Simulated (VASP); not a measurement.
# B (P6/mmm) in VASP: single point with LDA

Aim: the single point of B with LDA.

Program: VASP 6.6.1. These are calculated values, not measurements. Logs are shortened: lines on timing, memory, paths and dates and some standing lists are left out, and cuts for length are marked.

**1. The cell of the first run**

It takes space group P6/mmm (No. 191, hexagonal). The conventional cell has a = 3.085 Å, b = 3.085 Å, c = 3.523 Å, α = 90.00°, β = 90.00°, γ = 120.00°. Within 2.4 Å of B (site symmetry -6m2) lie 3 B at 1.78 Å.

This isn't the form of B at room conditions, which is rhombohedral.

**2. Single point, LDA**

Input file INCAR:

```
SYSTEM = B
ALGO = Normal
EDIFF = 1E-6
ENCUT = 500
GGA = CA
GGA_COMPAT = .False.
ISIF = 2
ISMEAR = -1
LASPH = .True.
LCHARG = .False.
LREAL = .False.
LWAVE = .False.
NBANDS = 10
NELM = 120
PREC = Accurate
SIGMA = 0.01
```

Input file KPOINTS:

```
k-points
0
Gamma
  9 9 7
  0 0 0
```

Input file POSCAR:

```
B
1.0
    3.0850000000      0.0000000000      0.0000000000
   -1.5425000000      2.6716880000      0.0000000000
    0.0000000000      0.0000000000      3.5230000000
B
2
Direct
    0.3333333333      0.6666666667      0.5000000000
    0.6666666667      0.3333333333      0.5000000000
```

Potentials or basis: VASP PAW LDA potentials, release 64 (B).

The run is started by

```console
$ cat potpaw_LDA.64/B/POTCAR > POTCAR
$ mpirun -np 1 vasp_std > vasp.out
```

OUTCAR:

```text
SYSTEM = B
   EDIFF = 1E-6
   ENCUT = 500
   GGA = CA
   ISIF = 2
   ISMEAR = -1
   LASPH = .True.
   LREAL = .False.
   NELM = 120
   PREC = Accurate

 ion  position               nearest neighbor table
   1  0.333  0.667  0.500-   2 1.78   2 1.78   2 1.78
   2  0.667  0.333  0.500-   1 1.78   1 1.78   1 1.78

  LATTYP: Found a hexagonal cell.
 ALAT       =     3.0850000000
 C/A-ratio  =     1.1419773096

  Lattice vectors:

 A1 = (   3.0850000000,   0.0000000000,   0.0000000000)
 A2 = (  -1.5425000000,   2.6716880000,   0.0000000000)
 A3 = (   0.0000000000,   0.0000000000,   3.5230000000)

Analysis of symmetry for initial positions (statically):
=====================================================================
 Subroutine PRICEL returns:
 Original cell was already a primitive cell.

 Routine SETGRP: Setting up the symmetry group for a
 hexagonal supercell.

 Subroutine GETGRP returns: Found 24 space group operations
 (whereof 24 operations were pure point group operations)
 out of a pool of 24 trial point group operations.

The static configuration has the point symmetry D_6h.

Analysis of symmetry for dynamics (positions and initial velocities):
=====================================================================
 Subroutine PRICEL returns:
 Original cell was already a primitive cell.

 Routine SETGRP: Setting up the symmetry group for a
 hexagonal supercell.

 Subroutine GETGRP returns: Found 24 space group operations
 (whereof 24 operations were pure point group operations)
 out of a pool of 24 trial point group operations.

The dynamic configuration has the point symmetry D_6h.

 Subroutine INISYM returns: Found 24 space group operations
 (whereof 24 operations are pure point group operations),
 and found     1 'primitive' translations

----------------------------------------------------------------------------------------

                                     Primitive cell

  volume of cell :      29.0371

  direct lattice vectors                    reciprocal lattice vectors
     3.085000000  0.000000000  0.000000000     0.324149109  0.187147601  0.000000000
    -1.542500000  2.671688000  0.000000000     0.000000000  0.374295202  0.000000000
     0.000000000  0.000000000  3.523000000     0.000000000  0.000000000  0.283848992

  length of vectors
     3.085000000  3.084999679  3.523000000     0.374295163  0.374295202  0.283848992

  position of ions in fractional coordinates (direct lattice)
     0.333333333  0.666666667  0.500000000
     0.666666667  0.333333333  0.500000000

[... 84 lines left out ...]
   POTIM  = 0.5000    time-step for ionic-motion
   TEBEG  =    0.0;   TEEND  =   0.0 temperature during run
   PSTRESS=    0.0 pullay stress
   NELECT =       6.0000    total number of electrons
   NUPDOWN=      -1.0000    fix difference up-down
   EMIN   =  10.00;   EMAX   =-10.00  energy-range for DOS
   EFERMI =   0.00;   METHOD = LEGACY
   ISMEAR =    -1;   SIGMA  =   0.01  broadening in eV -4-tet -1-fermi 0-gaus
   EFERMI_NEDOS =   21; number of points for ismear=-14 and -15
   IALGO  =     38    algorithm
   IMIX   =      4    mixing-type and parameters
     AMIX     =   0.40;   BMIX     =  1.00
     AMIX_MAG =   1.60;   BMIX_MAG =  1.00
  volume/ion in A,a.u.               =      14.52        97.98
  Fermi-wavevector in a.u.,A,eV,Ry     =   0.967849  1.828969 12.744996  0.936731
  Thomas-Fermi vector in A             =   2.097769
   LORBIT       =      0    0 simple, 1 ext, 2 COOP (PROOUT), +10 PAW based schemes
   GGA     = CA    functional components
   LHFCALC =     F    Hartree Fock is set to
   AEXX    =    0.0000 exact exchange contribution
   IVDW    =     0    specifies the selected vdW correction
   LEPSILON=     F    determine dielectric tensor
   LRPA    =     F    only Hartree local field effects (RPA)
 non-spin polarized calculation
  energy-cutoff  :      500.00
  volume of cell :       29.04
 maximum number of plane-waves:       757
 NGX is ok and might be reduce to    24

 number of electron       5.9999999 magnetization

 Free energy of the ion-electron system (eV)
  ---------------------------------------------------
  ext. energy  EPLUGINS =         0.00000000
  ---------------------------------------------------
  free energy    TOTEN  =       -11.84088618 eV

  energy without entropy =      -11.84051904  energy(sigma->0) =      -11.84070261

 E-fermi :  -0.1061     XC(G=0):  -8.8488

 val. band max:       -0.1071457235   @ k =   0.0000   0.0000   0.0000
 cond. band min:      -0.0664220888   @ k =   0.1111   0.1111   0.4286
 fundamental gap:      0.0407236347
 Fermi energy:        -0.1061437838

 k-point     1 :       0.0000    0.0000    0.0000
  band No.  band energies     occupation
      1      -9.7445      2.00000
      2      -0.1071      1.05006
      3       1.5823      0.00000
      4       1.5823      0.00000
      5       6.6754      0.00000
      6       8.6896      0.00000
      7       8.6896      0.00000
      8      10.3883      0.00000
      9      11.2107      0.00000
     10      16.5832      0.00000
[... 287 lines left out ...]
 k-point    24 :       0.3333    0.3333    0.1429
  band No.  band energies     occupation
      1      -5.0171      2.00000
      2      -5.0171      2.00000
      3      -3.4115      2.00000
      4       3.8280      0.00000
      5       3.8280      0.00000
      6      10.3646      0.00000
      7      11.6305      0.00000
      8      11.6305      0.00000
      9      14.3916      0.00000
     10      15.5686      0.00000

 [... further k-points ...]

------------------------ aborting loop because EDIFF is reached ----------------------------------------

  FORCE on cell =-STRESS in cart. coord.  units (eV):
  Direction    XX          YY          ZZ          XY          YZ          ZX
  --------------------------------------------------------------------------------------
  -------------------------------------------------------------------------------------
  Total       -3.7941056     -3.7941045     -1.4692044      0.0000000     -0.0000000      0.0000000
  in kB     -209.3468548   -209.3467967    -81.0660925      0.0000000     -0.0000000      0.0000000
  external PRESSURE =    -166.5865813 kB  Pullay stress =       0.0000000 kB

 VOLUME and BASIS-vectors are now :
 -----------------------------------------------------------------------------
  energy-cutoff  :      500.00
  volume of cell :       29.04
      direct lattice vectors                 reciprocal lattice vectors
     3.085000000  0.000000000  0.000000000     0.324149109  0.187147601  0.000000000
    -1.542500000  2.671688000  0.000000000     0.000000000  0.374295202  0.000000000
     0.000000000  0.000000000  3.523000000     0.000000000  0.000000000  0.283848992

 POSITION                                       TOTAL-FORCE (eV/Angst)
 -----------------------------------------------------------------------------------
     -0.00000      1.78113      1.76150         0.000000      0.000000      0.000000
      1.54250      0.89056      1.76150         0.000000     -0.000000     -0.000000
 -----------------------------------------------------------------------------------
    total drift:                                0.000000     -0.000000     -0.000000

  FREE ENERGIE OF THE ION-ELECTRON SYSTEM (eV)
  ---------------------------------------------------
  free  energy   TOTEN  =       -11.8408861829 eV

  energy  without entropy=      -11.8405190443  energy(sigma->0) =      -11.84070261
```

stdout:

```text
POSCAR found type information on POSCAR B
 POSCAR found :  1 types and       2 ions
 scaLAPACK will be used
 LDA part: xc-table for (Slater(with rela. corr.)+CA(PZ))
 , standard interpolation
 POSCAR, INCAR and KPOINTS ok, starting setup
 FFT: planning ... GRIDC
 FFT: planning ... GRID_SOFT
 FFT: planning ... GRID
 WAVECAR not read
 entering main loop
```

It took 8.3 s on 1 thread of Intel Xeon 8481C, shared host; peak memory 0.13 GiB.

Results:

* Free energy: -11.8409 eV
* Pressure: -16.7 GPa
* Band gap on the k mesh: zero (bands 3 and 4 overlap by 2.17 eV)

Stress tensor (GPa, compression positive):
```
-20.93   0.00   0.00
  0.00 -20.93   0.00
  0.00   0.00  -8.11
```

Caveat: the stress differs along the axes, from -21 to -8 GPa.

The gap in the log of VASP goes by the Fermi energy; the results here count the filled bands.